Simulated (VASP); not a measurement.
# AlN (P6_3/mmc) in VASP: settings compared

The runs below take AlN through G0W0 quasiparticle levels, with PBEsol, r2SCAN.

Program: VASP 6.6.1. These are calculated values, not measurements. Logs are shortened: lines on timing, memory, paths and dates and some standing lists are left out, and cuts for length are marked.

### Step 1. The cell of the first run

The structure is hexagonal, space group P6_3/mmc (No. 194). The conventional cell has a = 2.833 Å, b = 2.833 Å, c = 4.841 Å, α = 90.00°, β = 90.00°, γ = 120.00°. Al (site symmetry -3m) has 6 N at 2.03 Å and 2 Al at 2.42 Å within 2.7 Å. Within 2.7 Å of N (site symmetry -6m2) lie 6 Al at 2.03 Å.

### Step 2. G0W0 quasiparticle levels, PBEsol

POSCAR

```
AlN
1.0
    2.8328531145      0.0000000000      0.0000000000
   -1.4164265572      2.4533227623      0.0000000000
    0.0000000000      0.0000000000      4.8410108402
Al N
2 2
Direct
    0.0000000000      0.0000000000      0.0000000000
    0.0000000000      0.0000000000      0.5000000000
    0.3333333333      0.6666666667      0.2500000000
    0.6666666667      0.3333333333      0.7500000000
```

INCAR.step1

```
SYSTEM = AlN
  PREC = Accurate
  ENCUT = 500
  EDIFF = 1E-8
  ISMEAR = 0
  SIGMA = 0.01
  LREAL = .FALSE.
  LASPH = .TRUE.
  NELM = 80
  ALGO = Normal
  LWAVE = .TRUE.
  LCHARG = .FALSE.
  GGA = PS
```

INCAR.step2

```
SYSTEM = AlN
  PREC = Accurate
  ENCUT = 500
  EDIFF = 1E-8
  ISMEAR = 0
  SIGMA = 0.01
  LREAL = .FALSE.
  LASPH = .TRUE.
  NELM = 1
  ALGO = Exact
  LWAVE = .TRUE.
  LCHARG = .FALSE.
  GGA = PS
  NBANDS = 52
  LOPTICS = .TRUE.
  ISTART = 1
```

INCAR.step3

```
SYSTEM = AlN
  PREC = Accurate
  ENCUT = 500
  EDIFF = 1E-8
  ISMEAR = 0
  SIGMA = 0.01
  LREAL = .FALSE.
  LASPH = .TRUE.
  ALGO = EVGW0
  LWAVE = .FALSE.
  LCHARG = .FALSE.
  GGA = PS
  NELMGW = 1
  NBANDS = 52
  ENCUTGW = 60.0
  NOMEGA = 48
  PRECFOCK = Fast
  ISTART = 1
  NBANDSGW = 16
```

KPOINTS

```
regular mesh
0
G
  6 6 2
  0 0 0
```

Potentials or basis: VASP PAW PBE potentials, release 64 (Al_GW, N_GW).

Launch:

```
> cat potpaw_PBE.64/Al_GW/POTCAR potpaw_PBE.64/N_GW/POTCAR > POTCAR
> cp INCAR.step1 INCAR
> mpirun -np 1 vasp_std > vasp.out
> cp INCAR.step2 INCAR
> mpirun -np 1 vasp_std > vasp.out
> cp INCAR.step3 INCAR
> mpirun -np 1 vasp_std > vasp.out
```

OUTCAR:

```text
SYSTEM = AlN
   PREC = Accurate
   ENCUT = 500
   EDIFF = 1E-8
   ISMEAR = 0
   LREAL = .FALSE.
   LASPH = .TRUE.
   GGA = PS
   NELMGW = 1
   ENCUTGW = 60.0
   PRECFOCK = Fast
   ISTART = 1

 ion  position               nearest neighbor table
   1  0.000  0.000  0.000-   3 2.03   4 2.03   3 2.03   4 2.03   4 2.03   3 2.03   2 2.42   2 2.42

   2  0.000  0.000  0.500-   3 2.03   4 2.03   3 2.03   4 2.03   4 2.03   3 2.03   1 2.42   1 2.42

   3  0.333  0.667  0.250-   1 2.03   2 2.03   1 2.03   2 2.03   1 2.03   2 2.03
   4  0.667  0.333  0.750-   1 2.03   2 2.03   1 2.03   2 2.03   1 2.03   2 2.03

  LATTYP: Found a hexagonal cell.
 ALAT       =     2.8328531145
 C/A-ratio  =     1.7088816979

  Lattice vectors:

 A1 = (   2.8328531145,   0.0000000000,   0.0000000000)
 A2 = (  -1.4164265572,   2.4533227623,   0.0000000000)
 A3 = (   0.0000000000,   0.0000000000,   4.8410108402)

Analysis of symmetry for initial positions (statically):
=====================================================================
 Subroutine PRICEL returns:
 Original cell was already a primitive cell.

 Routine SETGRP: Setting up the symmetry group for a
 hexagonal supercell.

 Subroutine GETGRP returns: Found 24 space group operations
 (whereof 12 operations were pure point group operations)
 out of a pool of 24 trial point group operations.

The static configuration has the point symmetry D_3d.
 The point group associated with its full space group is D_6h.

Analysis of symmetry for dynamics (positions and initial velocities):
=====================================================================
 Subroutine PRICEL returns:
 Original cell was already a primitive cell.

 Routine SETGRP: Setting up the symmetry group for a
 hexagonal supercell.

 Subroutine GETGRP returns: Found 24 space group operations
 (whereof 12 operations were pure point group operations)
 out of a pool of 24 trial point group operations.

The dynamic configuration has the point symmetry D_3d.
 The point group associated with its full space group is D_6h.

 Subroutine INISYM returns: Found 24 space group operations
 (whereof 12 operations are pure point group operations),
 and found     1 'primitive' translations

[... 66 lines left out ...]
  0.166667  0.166667  0.500000      6.000000
  0.333333  0.166667  0.500000     12.000000
  0.333333  0.333333  0.500000      2.000000
   k-points           NKPTS =     14   k-points in BZ     NKDIM =     72   number of bands    NBANDS=     52
   number of dos      NEDOS =    301   number of ions     NIONS =      4
   total plane-waves  NPLWV =  20736
   dimension x,y,z NGX =    24 NGY =   24 NGZ =   36
   dimension x,y,z NGXF=    48 NGYF=   48 NGZF=   72
   ions per type =               2   2
   NGX,Y,Z   is equivalent  to a cutoff of  14.08, 14.08, 12.36 a.u.
   NGXF,Y,Z  is equivalent  to a cutoff of  28.17, 28.17, 24.73 a.u.
 SYSTEM =  AlN
   PREC   = accura    normal or accurate (medium, high low for compatibility)
   ISTART =      1    job   : 0-new  1-cont  2-samecut
   ICHARG =      0    charge: 1-file 2-atom 10-const
   ISPIN  =      1    spin polarized calculation?
   LNONCOLLINEAR =      F non collinear calculations
   LSORBIT =      F    spin-orbit coupling
   LASPH  =      T    aspherical Exc in radial PAW
   ENCUT  =  500.0 eV  36.75 Ry    6.06 a.u.   5.16  5.16  8.83*2*pi/ulx,y,z
   NELM   =     60;   NELMIN=  2; NELMDL=  0     # of ELM steps
   EDIFF  = 0.1E-07   stopping-criterion for ELM
   LREAL  =      F    real-space projection
   EDIFFG = 0.1E-06   stopping-criterion for IOM
   NSW    =      0    number of steps for IOM
   IBRION =     -1    ionic relax: 0-MD 1-quasi-New 2-CG
   NFREE  =      0    steps in history (QN), initial steepest desc. (CG)
   ISIF   =      0    stress and relaxation
   ISYM   =      3    0-nonsym 1-usesym 2-fastsym
   POTIM  = 0.5000    time-step for ionic-motion
   TEBEG  =    0.0;   TEEND  =   0.0 temperature during run
   PSTRESS=    0.0 pullay stress
   NELECT =      16.0000    total number of electrons
   NUPDOWN=      -1.0000    fix difference up-down
   EMIN   =  10.00;   EMAX   =-10.00  energy-range for DOS
   EFERMI =   0.00;   METHOD = LEGACY
   ISMEAR =     0;   SIGMA  =   0.01  broadening in eV -4-tet -1-fermi 0-gaus
   EFERMI_NEDOS =   21; number of points for ismear=-14 and -15
   IALGO  =     38    algorithm
   IMIX   =      4    mixing-type and parameters
     AMIX     =   0.40;   BMIX     =  1.00
     AMIX_MAG =   1.60;   BMIX_MAG =  1.00
  volume/ion in A,a.u.               =       8.41        56.76
  Fermi-wavevector in a.u.,A,eV,Ry     =   1.277840  2.414768 22.216622  1.632876
  Thomas-Fermi vector in A             =   2.410417
   LORBIT       =      0    0 simple, 1 ext, 2 COOP (PROOUT), +10 PAW based schemes
   GGA     = PS    functional components
   LHFCALC =     T    Hartree Fock is set to
   PRECFOCK=fast      Normal, Fast or Accurate (Low or Medium for compatibility)
   ENCUT4O =  -1.0   cutoff for four orbital integrals eV
   NKREDX  =     1    reduce k-point grid by
   NKREDY  =     1    reduce k-point grid by
   NKREDZ  =     1    reduce k-point grid by
   AEXX    =    1.0000 exact exchange contribution
   HFSCREEN=    0.0000 screening length (either q_TF or 0.3 A-1)
   HFSCREENC=   0.0000 screening length for correlation (either q_TF or 0.3 A-1)
   ENCUTFOCK=  -1.0 apply spherical cutoff to Coloumb kernel
   IVDW    =     0    specifies the selected vdW correction
   LEPSILON=     F    determine dielectric tensor
   LRPA    =     F    only Hartree local field effects (RPA)
   LRPAFORCE           =     F    calculate RPA forces
   ENCUTGW             =  60.0    cutoff for response function in eV
   ENCUTGWSOFT         =  48.0    soft cutoff for Coulomb kernel in GW response function in eV
   ENCUTLF             =  -1.0    cutoff for local field effects
   NELMGW              =     1    number of iterations in solving QP/BSE equation
   NELMHF              =     1    number of iterations in the inner HF iteration
   NKREDLFX            =     1    NKREDLFY  =   1   NKREDLFZ  =   1
 non-spin polarized calculation
 Gauss-broadening in eV      SIGMA  =   0.01
  energy-cutoff  :      500.00
  volume of cell :       33.64
 maximum number of plane-waves:       870
 NGX is ok and might be reduce to    24
  NGX = 12; NGY = 12; NGZ = 20
   NGX = 11   NGY = 11   NGZ = 17
 maximum number of plane-waves:        44
 NGX is ok and might be reduce to    10

 QP shifts <psi_nk| G(iteration)W_0 |psi_nk>: iteration 1
 for sc-GW calculations column KS-energies equals QP-energies in previous step
 and V_xc(KS)=  KS-energies - (<T + V_ion + V_H > + <T+V_H+V_ion>^1  + <V_x>^1)

 k-point   1 :       0.0000    0.0000    0.0000
  band No.  KS-energies  QP-energies   sigma(KS)   V_xc(KS)     V^pw_x(r,r')   Z            occupation Imag(sigma)

      1      -9.0572     -10.3308     -16.3180     -14.5810     -24.7689       0.7333       2.0000       1.3977
      2      -6.0983      -7.2388     -17.5306     -16.0116     -25.6231       0.7508       2.0000       1.0426
      3      -0.2036      -1.0328     -14.1629     -13.0439     -19.1723       0.7409       2.0000       0.2909
      4       7.5965       7.3917     -17.0237     -16.7672     -20.6967       0.7984       2.0000       0.1033
      5       7.5965       7.3917     -17.0237     -16.7672     -20.6967       0.7984       2.0000       0.1033
      6       7.8985       7.7448     -17.2817     -17.0894     -20.8330       0.8000       2.0000       0.0979
[... 255 lines left out ...]
      2      -4.9284      -5.9917     -18.0912     -16.6517     -26.0482       0.7387       2.0000       0.8754
      3       2.0889       1.3212     -14.7099     -13.7013     -19.1916       0.7612       2.0000       0.1976
      4       2.0889       1.3212     -14.7099     -13.7013     -19.1916       0.7612       2.0000       0.1976
      5       2.2419       1.5374     -14.7775     -13.8528     -19.2838       0.7619       2.0000       0.1964
      6       2.2419       1.5374     -14.7775     -13.8528     -19.2838       0.7619       2.0000       0.1964
[... 8 lines left out ...]
     15      20.6728      22.5162     -12.3701     -14.7290      -7.2495       0.7815       0.0000      -0.1774
     16      20.6728      22.5162     -12.3701     -14.7290      -7.2495       0.7815       0.0000      -0.1774
```

OUTCAR.step1:

```text
SYSTEM = AlN
   PREC = Accurate
   ENCUT = 500
   EDIFF = 1E-8
   ISMEAR = 0
   LREAL = .FALSE.
   LASPH = .TRUE.
   NELM = 80
[... 429 lines left out ...]
      0.00000      0.00000      2.42051         0.000000      0.000000      0.000000
     -0.00000      1.63555      1.21025        -0.000000     -0.000000      0.000000
      1.41643      0.81777      3.63076         0.000000      0.000000     -0.000000
 -----------------------------------------------------------------------------------
    total drift:                               -0.000000      0.000000     -0.000000

  FREE ENERGIE OF THE ION-ELECTRON SYSTEM (eV)
  ---------------------------------------------------
  free  energy   TOTEN  =       -30.2922709138 eV

  energy  without entropy=      -30.2922709138  energy(sigma->0) =      -30.29227091
```

Wall time 3.9 min (1 thread of AMD EPYC 7R13, shared host); peak memory 0.34 GiB.

Results:

```
Band gap on the k mesh, mean-field level : 5.17 eV, direct
Quasiparticle gap                        : 6.41 eV
Least direct quasiparticle gap           : 6.51 eV
```

Caveat: the k points lie up to 0.65 Å⁻¹ apart; bands, screening cutoff and mesh are small and nothing is extrapolated, so the quasiparticle values aren't converged.

[end of part 1 of 2]
